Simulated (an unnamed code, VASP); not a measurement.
## Cr: VASP beside the unnamed code

```
CELL_PARAMETERS angstrom
-1.39425 1.39425 1.39425
1.39425 -1.39425 1.39425
1.39425 1.39425 -1.39425
ATOMIC_POSITIONS crystal
Cr 0.00000 0.00000 0.00000
```

Alike in both runs: task single point; functional LDA; k mesh 16 × 16 × 16; occupations fermi-dirac, width 0.2 eV; no spin polarisation.

|  | VASP | unnamed code |
| --- | --- | --- |
| version | VASP 6.6.1 | unnamed code |
| potentials or method | VASP PAW LDA potentials, release 64 (Cr_pv), cutoff 520 eV | plane waves (420 eV) with PAW, scalar-relativistic |
| valence electrons in the cell | 12 | 14 |

|  | VASP | unnamed code | unnamed code less VASP |
| --- | --- | --- | --- |
| pressure (GPa) | 0.8 | 0.7 | -0.13 |

LDA's correlation is that of Perdew and Zunger in VASP and of Perdew and Wang (1992) in the unnamed code. VASP's potentials hold 12 valence electrons a cell and the unnamed code's 14, so a difference there can come from the potentials and not from the codes.

Time and hardware:

- unnamed code: 0.81 s of wall time on 2 threads of an Arm Neoverse V1, started by `dft run input.yaml --threads 2 --pin off --max-ram 5120MiB --backend cpu --events-out ev --progress --plain --runs-dir out`.

Each run was timed once on a shared host, so it is rough. A run may also have computed things that aren't shown. The unnamed code was a development build. These times show the scale of the cost.
